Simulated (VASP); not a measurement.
# HfO2 (R-3m) in VASP: further runs, part 2 of 3

VASP 6.6.1.

### 3 Single point, PBE (epitaxial 111 strain -1.0%)

The input, INCAR:

```
SYSTEM = HfO2
PREC = Accurate
ENCUT = 520
EDIFF = 1E-6
ISMEAR = 0
SIGMA = 0.01
LREAL = .False.
LASPH = .True.
NELM = 100
ALGO = Normal
ISIF = 2
LWAVE = .False.
LCHARG = .False.
GGA = PE
NBANDS = 18
```

The input, KPOINTS:

```
regular mesh
0
Gamma
  6 6 6
  0 0 0
```

The input, POSCAR:

```
HfO2
1.0
    0.0377455698      2.5416360659      2.5416360659
    2.5416360659      0.0377455698      2.5416360659
    2.5416360659      2.5416360659      0.0377455698
Hf O
1 2
Direct
    0.0000000000      0.0000000000      0.0000000000
    0.2489845288      0.2489845288      0.2489845288
    0.7510154712      0.7510154712      0.7510154712
```

Potentials or basis: VASP PAW PBE potentials, release 64 (Hf_pv, O).

Started as:

```
$ cat potpaw_PBE.64/Hf_pv/POTCAR potpaw_PBE.64/O/POTCAR > POTCAR
$ mpirun -np 1 vasp_std > vasp.out
```

OUTCAR:

```text
SYSTEM = HfO2
   PREC = Accurate
   ENCUT = 520
   EDIFF = 1E-6
   ISMEAR = 0
   LREAL = .False.
   LASPH = .True.
   NELM = 100
   ISIF = 2
   GGA = PE

 ion  position               nearest neighbor table
   1  0.000  0.000  0.000-   3 2.18   2 2.18   3 2.18   3 2.18   2 2.18   2 2.18   3 2.21   2 2.21

   2  0.249  0.249  0.249-   1 2.18   1 2.18   1 2.18   1 2.21
   3  0.751  0.751  0.751-   1 2.18   1 2.18   1 2.18   1 2.21

  LATTYP: Found a trigonal (rhomboedric) cell.
 ALAT       =     3.5946143758
 COS(alpha) =     0.5147941261

  Lattice vectors:

 A1 = (   0.0377455698,   2.5416360659,   2.5416360659)
 A2 = (   2.5416360659,   0.0377455698,   2.5416360659)
 A3 = (   2.5416360659,   2.5416360659,   0.0377455698)

Analysis of symmetry for initial positions (statically):
=====================================================================
 Subroutine PRICEL returns:
 Original cell was already a primitive cell.

 Routine SETGRP: Setting up the symmetry group for a
 trigonal (rhombohedral) supercell.

 Subroutine GETGRP returns: Found 12 space group operations
 (whereof 12 operations were pure point group operations)
 out of a pool of 12 trial point group operations.

The static configuration has the point symmetry D_3d.

Analysis of symmetry for dynamics (positions and initial velocities):
=====================================================================
 Subroutine PRICEL returns:
 Original cell was already a primitive cell.

 Routine SETGRP: Setting up the symmetry group for a
 trigonal (rhombohedral) supercell.

 Subroutine GETGRP returns: Found 12 space group operations
 (whereof 12 operations were pure point group operations)
 out of a pool of 12 trial point group operations.

The dynamic configuration has the point symmetry D_3d.

 Subroutine INISYM returns: Found 12 space group operations
 (whereof 12 operations are pure point group operations),
 and found     1 'primitive' translations

----------------------------------------------------------------------------------------

                                     Primitive cell

  volume of cell :      32.1061

  direct lattice vectors                    reciprocal lattice vectors
     0.037745570  2.541636066  2.541636066    -0.201161097  0.198217391  0.198217391
     2.541636066  0.037745570  2.541636066     0.198217391 -0.201161097  0.198217391
     2.541636066  2.541636066  0.037745570     0.198217391  0.198217391 -0.201161097

  length of vectors
     3.594614376  3.594614376  3.594614376     0.345030513  0.345030513  0.345030513

  position of ions in fractional coordinates (direct lattice)
     0.000000000  0.000000000  0.000000000
     0.248984529  0.248984529  0.248984529
     0.751015471  0.751015471  0.751015471

  ion indices of the primitive-cell ions
   primitive index   ion index
                 1           1
                 2           2
                 3           3

----------------------------------------------------------------------------------------

 KPOINTS: regular mesh

Automatic generation of k-mesh.
 Grid dimensions read from file:
 generate k-points for:    6    6    6

 Generating k-lattice:

  Cartesian coordinates                     Fractional coordinates (reciprocal lattice)
    -0.033526849  0.033036232  0.033036232     0.166666667  0.000000000  0.000000000
     0.033036232 -0.033526849  0.033036232     0.000000000  0.166666667  0.000000000
     0.033036232  0.033036232 -0.033526849     0.000000000  0.000000000  0.166666667

  Length of vectors
     0.057505086  0.057505086  0.057505086

  Shift w.r.t. Gamma in fractional coordinates (k-lattice)
     0.000000000  0.000000000  0.000000000

 Subroutine IBZKPT returns following result:
 ===========================================

 Found     32 irreducible k-points:

 Following reciprocal coordinates:
            Coordinates               Weight
  0.000000  0.000000  0.000000      1.000000
  0.166667  0.000000 -0.000000      6.000000
  0.333333 -0.000000 -0.000000      6.000000
  0.500000  0.000000 -0.000000      3.000000
  0.166667  0.166667 -0.000000      6.000000
  0.333333  0.166667 -0.000000     12.000000
[... 16 lines left out ...]
  0.500000  0.500000  0.166667      6.000000
 -0.333333  0.500000  0.166667     12.000000
 [... further k-points ...]
   k-points           NKPTS =     32   k-points in BZ     NKDIM =     32   number of bands    NBANDS=     18
   number of dos      NEDOS =    301   number of ions     NIONS =      3
   total plane-waves  NPLWV =  21952
   dimension x,y,z NGX =    28 NGY =   28 NGZ =   28
   dimension x,y,z NGXF=    56 NGYF=   56 NGZF=   56
   ions per type =               1   2
   NGX,Y,Z   is equivalent  to a cutoff of  12.95, 12.95, 12.95 a.u.
   NGXF,Y,Z  is equivalent  to a cutoff of  25.90, 25.90, 25.90 a.u.
 SYSTEM =  HfO2
   PREC   = accura    normal or accurate (medium, high low for compatibility)
   ISTART =      0    job   : 0-new  1-cont  2-samecut
   ICHARG =      2    charge: 1-file 2-atom 10-const
   ISPIN  =      1    spin polarized calculation?
   LNONCOLLINEAR =      F non collinear calculations
   LSORBIT =      F    spin-orbit coupling
   LASPH  =      T    aspherical Exc in radial PAW
   ENCUT  =  520.0 eV  38.22 Ry    6.18 a.u.   6.68  6.68  6.68*2*pi/ulx,y,z
   NELM   =    100;   NELMIN=  2; NELMDL= -5     # of ELM steps
   EDIFF  = 0.1E-05   stopping-criterion for ELM
   LREAL  =      F    real-space projection
   EDIFFG = 0.1E-04   stopping-criterion for IOM
   NSW    =      0    number of steps for IOM
   IBRION =     -1    ionic relax: 0-MD 1-quasi-New 2-CG
   NFREE  =      0    steps in history (QN), initial steepest desc. (CG)
   ISIF   =      2    stress and relaxation
   ISYM   =      2    0-nonsym 1-usesym 2-fastsym
   POTIM  = 0.5000    time-step for ionic-motion
   TEBEG  =    0.0;   TEEND  =   0.0 temperature during run
   PSTRESS=    0.0 pullay stress
   NELECT =      22.0000    total number of electrons
   NUPDOWN=      -1.0000    fix difference up-down
   EMIN   =  10.00;   EMAX   =-10.00  energy-range for DOS
   EFERMI =   0.00;   METHOD = LEGACY
   ISMEAR =     0;   SIGMA  =   0.01  broadening in eV -4-tet -1-fermi 0-gaus
   EFERMI_NEDOS =   21; number of points for ismear=-14 and -15
   IALGO  =     38    algorithm
   IMIX   =      4    mixing-type and parameters
     AMIX     =   0.40;   BMIX     =  1.00
     AMIX_MAG =   1.60;   BMIX_MAG =  1.00
  volume/ion in A,a.u.               =      10.70        72.22
  Fermi-wavevector in a.u.,A,eV,Ry     =   1.443289  2.727421 28.342081  2.083084
  Thomas-Fermi vector in A             =   2.561714
   LORBIT       =      0    0 simple, 1 ext, 2 COOP (PROOUT), +10 PAW based schemes
   GGA     = PE    functional components
   LHFCALC =     F    Hartree Fock is set to
   AEXX    =    0.0000 exact exchange contribution
   IVDW    =     0    specifies the selected vdW correction
   LEPSILON=     F    determine dielectric tensor
   LRPA    =     F    only Hartree local field effects (RPA)
 non-spin polarized calculation
 Gauss-broadening in eV      SIGMA  =   0.01
  energy-cutoff  :      520.00
  volume of cell :       32.11
 maximum number of plane-waves:       893
   NGX = 13   NGY = 13   NGZ = 13

 number of electron      21.9999996 magnetization

 Free energy of the ion-electron system (eV)
  ---------------------------------------------------
  ext. energy  EPLUGINS =         0.00000000
  ---------------------------------------------------
  free energy    TOTEN  =       -30.23600432 eV

  energy without entropy =      -30.23600432  energy(sigma->0) =      -30.23600432

 E-fermi :   4.5142     XC(G=0): -11.9177

 val. band max:        4.4032017069   @ k =   0.5000   0.5000  -0.0000
 cond. band min:       8.2475063056   @ k =   0.5000   0.5000  -0.0000
 fundamental gap:      3.8443045986
 Fermi energy:         4.5142088628

 k-point     1 :       0.0000    0.0000    0.0000
  band No.  band energies     occupation
      1     -25.2205      2.00000
      2     -25.2109      2.00000
      3     -25.2109      2.00000
      4     -14.4197      2.00000
      5     -11.3123      2.00000
      6      -1.0813      2.00000
[... 10 lines left out ...]
     17      15.0580      0.00000
     18      17.9909      0.00000
[... 463 lines left out ...]
 k-point    24 :      -0.3333    0.5000    0.1667
  band No.  band energies     occupation
      1     -25.6189      2.00000
      2     -25.4372      2.00000
      3     -25.3469      2.00000
      4     -12.5236      2.00000
      5     -12.2825      2.00000
      6      -1.5406      2.00000
[... 10 lines left out ...]
     17      17.6210      0.00000
     18      17.9539      0.00000

 [... further k-points ...]
[... 5 lines left out ...]
  --------------------------------------------------------------------------------------
  -------------------------------------------------------------------------------------
  Total        0.8554551      0.8554551      0.8554551     -0.2125929     -0.2125929     -0.2125929
  in kB       42.6894793     42.6894793     42.6894793    -10.6089495    -10.6089495    -10.6089495
  external PRESSURE =      42.6894793 kB  Pullay stress =       0.0000000 kB

 VOLUME and BASIS-vectors are now :
 -----------------------------------------------------------------------------
  energy-cutoff  :      520.00
  volume of cell :       32.11
      direct lattice vectors                 reciprocal lattice vectors
     0.037745570  2.541636066  2.541636066    -0.201161097  0.198217391  0.198217391
     2.541636066  0.037745570  2.541636066     0.198217391 -0.201161097  0.198217391
     2.541636066  2.541636066  0.037745570     0.198217391  0.198217391 -0.201161097

 POSITION                                       TOTAL-FORCE (eV/Angst)
 -----------------------------------------------------------------------------------
      0.00000      0.00000      0.00000         0.000000     -0.000000      0.000000
      1.27505      1.27505      1.27505        -0.002943     -0.002943     -0.002943
      3.84596      3.84596      3.84596         0.002943      0.002943      0.002943
 -----------------------------------------------------------------------------------
    total drift:                                0.000000      0.000000      0.000000

  FREE ENERGIE OF THE ION-ELECTRON SYSTEM (eV)
  ---------------------------------------------------
  free  energy   TOTEN  =       -30.2360043188 eV

  energy  without entropy=      -30.2360043188  energy(sigma->0) =      -30.23600432
```

stdout:

```text
POSCAR found type information on POSCAR HfO
 POSCAR found :  2 types and       3 ions
 scaLAPACK will be used
 LDA part: xc-table for (Slater+PW92), standard interpolation
 POSCAR, INCAR and KPOINTS ok, starting setup
 FFT: planning ... GRIDC
 FFT: planning ... GRID_SOFT
 FFT: planning ... GRID
 WAVECAR not read
 entering main loop
```

It took 8.5 s on 1 thread of Intel Xeon 6975P-C (Granite Rapids), shared host; peak memory 0.16 GiB.

Results:

```yaml
Free_energy: -30.2360 eV
Pressure: 4.3 GPa
Largest_force: 0.005 eV/Å
Band_gap_on_the_k_mesh: 3.84 eV
```

Forces on the atoms (eV/Å):
```
Hf   0.000  0.000  0.000
O   -0.003 -0.003 -0.003
O    0.003  0.003  0.003
```

Stress tensor (GPa, compression positive):
```
 4.27 -1.06 -1.06
-1.06  4.27 -1.06
-1.06 -1.06  4.27
```

Levels at points of the mesh, in eV from the valence-band top:
```csv
k point,band 8,band 9,band 10,band 11,band 12,band 13,band 14,band 15
"(0.00, 0.00, 0.00)",-5.40,-0.63,-0.63,-0.58,3.92,3.92,5.96,10.50
"(0.50, 0.00, 0.00)",-3.08,-2.76,-1.90,-1.78,4.60,4.77,7.20,9.13
"(0.50, 0.50, 0.00)",-3.44,-1.63,-1.48,0.00,3.84,5.59,6.75,8.22
"(0.50, 0.50, 0.50)",-3.03,-2.77,-1.85,-1.85,4.62,4.62,6.89,9.09
```

Caveat: the cell differs from its parent crystal (epitaxial 111 strain -1.0%); the cell stands under pressure; spin-orbit coupling is left out, which moves the levels of the heavy elements. A k mesh can miss the band edges.

[end of part 2 of 3]
